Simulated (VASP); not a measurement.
# BaLiMnF (P4/nmm) in VASP: single point with PBE

Aim: the single point of BaLiMnF with PBE.

All numbers are computed with VASP 6.6.1; they aren't measurements. Logs are shortened: lines on timing, memory, paths and dates and some standing lists are left out, and cuts for length are marked.

### Step 1. The cell of the first run

The structure is tetragonal, space group P4/nmm (No. 129). The conventional cell has a = 4.105 Å, b = 4.105 Å, c = 9.536 Å, α = 90.00°, β = 90.00°, γ = 90.00°. Ba (site symmetry 4mm) has 4 F at 2.64 Å and 4 Li at 3.38 Å within 3.5 Å. Within 3.3 Å of Mn (site symmetry -4m2) lie 4 Li at 2.47 Å and 4 Mn at 2.90 Å. Li (site symmetry 4mm) has 4 Mn at 2.47 Å and 4 Ba at 3.38 Å within 3.4 Å. Within 3.5 Å of F (site symmetry -4m2) lie 4 Ba at 2.64 Å and 4 F at 2.90 Å.

### Step 2. Single point, PBE

Input file INCAR:

```
SYSTEM = BaLiMnF
PREC = Accurate
ENCUT = 880
EDIFF = 1E-6
ISMEAR = -5
SIGMA = 0.1
LREAL = .False.
LASPH = .True.
NELM = 120
ALGO = Normal
ISIF = 2
LWAVE = .False.
LCHARG = .True.
GGA = PE
LELF = .True.
LVHAR = .True.
NBANDS = 45
GGA_COMPAT = .False.
```

Input file KPOINTS:

```
regular mesh
0
Gamma
  4 4 2
  0 0 0
```

Input file POSCAR:

```
BaLiMnF
1.0
    4.1049053830      0.0000000000      0.0000000000
    0.0000000000      4.1049053830      0.0000000000
    0.0000000000      0.0000000000      9.5355845735
Ba Mn Li F
2 2 2 2
Direct
    0.2500000000      0.2500000000      0.3264253401
    0.7500000000      0.7500000000      0.6735746599
    0.2500000000      0.7500000000      0.0000000000
    0.7500000000      0.2500000000      0.0000000000
    0.7500000000      0.7500000000      0.1442862533
    0.2500000000      0.2500000000      0.8557137467
    0.2500000000      0.7500000000      0.5000000000
    0.7500000000      0.2500000000      0.5000000000
```

Potentials or basis: VASP PAW PBE potentials, release 64 (Ba_sv, Mn_sv, Li_sv, F).

Started as:

```bash
$ cat potpaw_PBE.64/Ba_sv/POTCAR potpaw_PBE.64/Mn_sv/POTCAR potpaw_PBE.64/Li_sv/POTCAR potpaw_PBE.64/F/POTCAR > POTCAR
$ mpirun -np 1 vasp_std > vasp.out
```

OUTCAR:

```text
SYSTEM = BaLiMnF
   PREC = Accurate
   ENCUT = 880
   EDIFF = 1E-6
   ISMEAR = -5
   LREAL = .False.
   LASPH = .True.
   NELM = 120
   ISIF = 2
   GGA = PE

 ion  position               nearest neighbor table
   1  0.250  0.250  0.326-   7 2.64   8 2.64   7 2.64   8 2.64   5 3.38   5 3.38   5 3.38   5 3.38
                             4 3.73   3 3.73   4 3.73   3 3.73   2 4.40   2 4.40   2 4.40   2 4.40
   2  0.750  0.750  0.674-   7 2.64   8 2.64   8 2.64   7 2.64   6 3.38   6 3.38   6 3.38   6 3.38
                             3 3.73   4 3.73   4 3.73   3 3.73   1 4.40   1 4.40   1 4.40   1 4.40
   3  0.250  0.750  0.000-   5 2.47   6 2.47   6 2.47   5 2.47   1 3.73   1 3.73   2 3.73   2 3.73

   4  0.750  0.250  0.000-   5 2.47   6 2.47   5 2.47   6 2.47   2 3.73   1 3.73   1 3.73   2 3.73

   5  0.750  0.750  0.144-   3 2.47   4 2.47   4 2.47   3 2.47   1 3.38   1 3.38   1 3.38   1 3.38

   6  0.250  0.250  0.856-   3 2.47   4 2.47   3 2.47   4 2.47   2 3.38   2 3.38   2 3.38   2 3.38

   7  0.250  0.750  0.500-   1 2.64   2 2.64   1 2.64   2 2.64
   8  0.750  0.250  0.500-   1 2.64   2 2.64   2 2.64   1 2.64

  LATTYP: Found a simple tetragonal cell.
 ALAT       =     4.1049053830
 C/A-ratio  =     2.3229730490

  Lattice vectors:

 A1 = (   4.1049053830,   0.0000000000,   0.0000000000)
 A2 = (   0.0000000000,   4.1049053830,   0.0000000000)
 A3 = (   0.0000000000,   0.0000000000,   9.5355845735)

Analysis of symmetry for initial positions (statically):
=====================================================================
 Subroutine PRICEL returns:
 Original cell was already a primitive cell.

 Routine SETGRP: Setting up the symmetry group for a
 simple tetragonal supercell.

 Subroutine GETGRP returns: Found 16 space group operations
 (whereof  4 operations were pure point group operations)
 out of a pool of 16 trial point group operations.

The static configuration has the point symmetry C_2h.
 The point group associated with its full space group is D_4h.

Analysis of symmetry for dynamics (positions and initial velocities):
=====================================================================
 Subroutine PRICEL returns:
 Original cell was already a primitive cell.

 Routine SETGRP: Setting up the symmetry group for a
 simple tetragonal supercell.

 Subroutine GETGRP returns: Found 16 space group operations
 (whereof  4 operations were pure point group operations)
 out of a pool of 16 trial point group operations.

The dynamic configuration has the point symmetry C_2h.
 The point group associated with its full space group is D_4h.

 Subroutine INISYM returns: Found 16 space group operations
 (whereof  4 operations are pure point group operations),
 and found     1 'primitive' translations

----------------------------------------------------------------------------------------

                                     Primitive cell

  volume of cell :     160.6770

  direct lattice vectors                    reciprocal lattice vectors
     4.104905383  0.000000000  0.000000000     0.243610974  0.000000000  0.000000000
     0.000000000  4.104905383  0.000000000     0.000000000  0.243610974  0.000000000
     0.000000000  0.000000000  9.535584573     0.000000000  0.000000000  0.104870340

  length of vectors
     4.104905383  4.104905383  9.535584573     0.243610974  0.243610974  0.104870340

  position of ions in fractional coordinates (direct lattice)
     0.250000000  0.250000000  0.326425340
     0.750000000  0.750000000  0.673574660
     0.250000000  0.750000000  0.000000000
     0.750000000  0.250000000  0.000000000
     0.750000000  0.750000000  0.144286253
     0.250000000  0.250000000  0.855713747
     0.250000000  0.750000000  0.500000000
     0.750000000  0.250000000  0.500000000

  ion indices of the primitive-cell ions
   primitive index   ion index
                 1           1
                 2           2
                 3           3
                 4           4
                 5           5
                 6           6
                 7           7
                 8           8

----------------------------------------------------------------------------------------

 KPOINTS: regular mesh

Automatic generation of k-mesh.
 Grid dimensions read from file:
 generate k-points for:    4    4    2

 Generating k-lattice:

  Cartesian coordinates                     Fractional coordinates (reciprocal lattice)
     0.060902744  0.000000000  0.000000000     0.250000000  0.000000000  0.000000000
     0.000000000  0.060902744  0.000000000     0.000000000  0.250000000  0.000000000
     0.000000000  0.000000000  0.052435170     0.000000000  0.000000000  0.500000000

  Length of vectors
     0.060902744  0.060902744  0.052435170

  Shift w.r.t. Gamma in fractional coordinates (k-lattice)
     0.000000000  0.000000000  0.000000000

 TETIRR: Found     48 inequivalent tetrahedra from      192

 Subroutine IBZKPT returns following result:
 ===========================================

 Found     12 irreducible k-points:

 Following reciprocal coordinates:
            Coordinates               Weight
  0.000000  0.000000  0.000000      1.000000
  0.250000  0.000000  0.000000      4.000000
  0.500000  0.000000  0.000000      2.000000
  0.250000  0.250000  0.000000      4.000000
  0.500000  0.250000  0.000000      4.000000
  0.500000  0.500000  0.000000      1.000000
  0.000000  0.000000  0.500000      1.000000
  0.250000  0.000000  0.500000      4.000000
  0.500000  0.000000  0.500000      2.000000
  0.250000  0.250000  0.500000      4.000000
  0.500000  0.250000  0.500000      4.000000
  0.500000  0.500000  0.500000      1.000000
   k-points           NKPTS =     12   k-points in BZ     NKDIM =     12   number of bands    NBANDS=     45
   number of dos      NEDOS =    301   number of ions     NIONS =      8
   total plane-waves  NPLWV = 153600
   dimension x,y,z NGX =    40 NGY =   40 NGZ =   96
   dimension x,y,z NGXF=    80 NGYF=   80 NGZF=  192
   ions per type =               2   2   2   2
   NGX,Y,Z   is equivalent  to a cutoff of  16.20, 16.20, 16.74 a.u.
   NGXF,Y,Z  is equivalent  to a cutoff of  32.40, 32.40, 33.47 a.u.
 SYSTEM =  BaLiMnF
   PREC   = accura    normal or accurate (medium, high low for compatibility)
   ISTART =      0    job   : 0-new  1-cont  2-samecut
   ICHARG =      2    charge: 1-file 2-atom 10-const
   ISPIN  =      1    spin polarized calculation?
   LNONCOLLINEAR =      F non collinear calculations
   LSORBIT =      F    spin-orbit coupling
   LASPH  =      T    aspherical Exc in radial PAW
   ENCUT  =  880.0 eV  64.68 Ry    8.04 a.u.   9.93  9.93 23.06*2*pi/ulx,y,z
   NELM   =    120;   NELMIN=  2; NELMDL= -5     # of ELM steps
   EDIFF  = 0.1E-05   stopping-criterion for ELM
   LREAL  =      F    real-space projection
   EDIFFG = 0.1E-04   stopping-criterion for IOM
   NSW    =      0    number of steps for IOM
   IBRION =     -1    ionic relax: 0-MD 1-quasi-New 2-CG
   NFREE  =      0    steps in history (QN), initial steepest desc. (CG)
   ISIF   =      2    stress and relaxation
   ISYM   =      2    0-nonsym 1-usesym 2-fastsym
   POTIM  = 0.5000    time-step for ionic-motion
   TEBEG  =    0.0;   TEEND  =   0.0 temperature during run
   PSTRESS=    0.0 pullay stress
   NELECT =      70.0000    total number of electrons
   NUPDOWN=      -1.0000    fix difference up-down
   EMIN   =  10.00;   EMAX   =-10.00  energy-range for DOS
   EFERMI =   0.00;   METHOD = LEGACY
   ISMEAR =    -5;   SIGMA  =   0.10  broadening in eV -4-tet -1-fermi 0-gaus
   EFERMI_NEDOS =   21; number of points for ismear=-14 and -15
   IALGO  =     38    algorithm
   IMIX   =      4    mixing-type and parameters
     AMIX     =   0.40;   BMIX     =  1.00
     AMIX_MAG =   1.60;   BMIX_MAG =  1.00
  volume/ion in A,a.u.               =      20.08       135.54
  Fermi-wavevector in a.u.,A,eV,Ry     =   1.241051  2.345246 20.955797  1.540208
  Thomas-Fermi vector in A             =   2.375465
   LORBIT       =      0    0 simple, 1 ext, 2 COOP (PROOUT), +10 PAW based schemes
   GGA     = PE    functional components
   LHFCALC =     F    Hartree Fock is set to
   AEXX    =    0.0000 exact exchange contribution
   IVDW    =     0    specifies the selected vdW correction
   LEPSILON=     F    determine dielectric tensor
   LRPA    =     F    only Hartree local field effects (RPA)
 non-spin polarized calculation
 Fermi weights with tetrahedron method with Bloechl corrections
  energy-cutoff  :      880.00
  volume of cell :      160.68
 maximum number of plane-waves:      9550
 NGX is ok and might be reduce to    40
   NGX = 19   NGY = 19   NGZ = 47

 number of electron      69.9999998 magnetization

 Free energy of the ion-electron system (eV)
  ---------------------------------------------------
  ext. energy  EPLUGINS =         0.00000000
  ---------------------------------------------------
  free energy    TOTEN  =       -34.94498500 eV

  energy without entropy =      -34.94498500  energy(sigma->0) =      -34.94498500

 E-fermi :   3.9315     XC(G=0):  -9.2976

 val. band max:        3.9194532625   @ k =   0.5000   0.2500   0.0000
 cond. band min:       3.9549478416   @ k =   0.5000   0.0000   0.0000
 fundamental gap:      0.0354945791
 Fermi energy:         3.9315082980

 k-point     1 :       0.0000    0.0000    0.0000
  band No.  band energies     occupation
      1     -74.7876      2.00000
      2     -74.7740      2.00000
      3     -43.6427      2.00000
      4     -43.6427      2.00000
      5     -43.5709      2.00000
      6     -43.5709      2.00000
[... 37 lines left out ...]
     44       6.2502      0.00000
     45       8.3021      0.00000

 k-point     2 :       0.2500    0.0000    0.0000
  band No.  band energies     occupation
      1     -74.7856      2.00000
      2     -74.7760      2.00000
      3     -43.6335      2.00000
      4     -43.6322      2.00000
      5     -43.5828      2.00000
      6     -43.5814      2.00000
[... 472 lines left out ...]
 k-point    12 :       0.5000    0.5000    0.5000
  band No.  band energies     occupation
      1     -74.7808      2.00000
      2     -74.7808      2.00000
      3     -43.6542      2.00000
      4     -43.6542      2.00000
      5     -43.5644      2.00000
      6     -43.5644      2.00000
[... 37 lines left out ...]
     44       5.8563      0.00000
     45       9.5342      0.00000

------------------------ aborting loop because EDIFF is reached ----------------------------------------

  FORCE on cell =-STRESS in cart. coord.  units (eV):
  Direction    XX          YY          ZZ          XY          YZ          ZX
  --------------------------------------------------------------------------------------
  -------------------------------------------------------------------------------------
  Total        0.4855427      0.4855427      0.7202351      0.0000000      0.0000000      0.0000000
  in kB        4.8415496      4.8415496      7.1817659      0.0000000      0.0000000      0.0000000
  external PRESSURE =       5.6216217 kB  Pullay stress =       0.0000000 kB

 VOLUME and BASIS-vectors are now :
 -----------------------------------------------------------------------------
  energy-cutoff  :      880.00
  volume of cell :      160.68
      direct lattice vectors                 reciprocal lattice vectors
     4.104905383  0.000000000  0.000000000     0.243610974  0.000000000  0.000000000
     0.000000000  4.104905383  0.000000000     0.000000000  0.243610974  0.000000000
     0.000000000  0.000000000  9.535584573     0.000000000  0.000000000  0.104870340

 POSITION                                       TOTAL-FORCE (eV/Angst)
 -----------------------------------------------------------------------------------
      1.02623      1.02623      3.11266        -0.000000      0.000000     -0.143426
      3.07868      3.07868      6.42293        -0.000000      0.000000      0.143426
      1.02623      3.07868      0.00000         0.000000     -0.000000      0.000000
      3.07868      1.02623      0.00000        -0.000000     -0.000000      0.000000
      3.07868      3.07868      1.37585        -0.000000      0.000000     -0.007535
      1.02623      1.02623      8.15973        -0.000000      0.000000      0.007535
      1.02623      3.07868      4.76779        -0.000000      0.000000      0.000000
      3.07868      1.02623      4.76779        -0.000000      0.000000      0.000000
 -----------------------------------------------------------------------------------
    total drift:                               -0.000000      0.000000      0.000000

  FREE ENERGIE OF THE ION-ELECTRON SYSTEM (eV)
  ---------------------------------------------------
  free  energy   TOTEN  =       -34.9449850038 eV

  energy  without entropy=      -34.9449850038  energy(sigma->0) =      -34.94498500
```

Wall time 6 min (1 thread of Intel Xeon Platinum 8259CL at 2.50GHz (Skylake/Cascade Lake), shared host); peak memory 0.51 GiB.

What came out:

```
Free energy            : -34.9450 eV
Pressure               : 0.6 GPa
Largest force          : 0.143 eV/Å
Band gap on the k mesh : zero (bands 35 and 36 overlap by 0.57 eV)
```

Forces on the atoms (eV/Å):
```
Ba   0.000  0.000 -0.143
Ba   0.000  0.000  0.143
Mn   0.000  0.000  0.000
Mn   0.000  0.000  0.000
Li   0.000  0.000 -0.008
Li   0.000  0.000  0.008
F    0.000  0.000  0.000
F    0.000  0.000  0.000
```

Caveat: the k points lie up to 0.38 Å⁻¹ apart, too coarse for converged energies and pressures of a metal; spin-orbit coupling is left out, which moves the levels of the heavy elements; the run has no spin polarisation; tetrahedron occupations give inexact forces and stress in metals.

The gap in the log of VASP goes by the Fermi energy; the results here count the filled bands.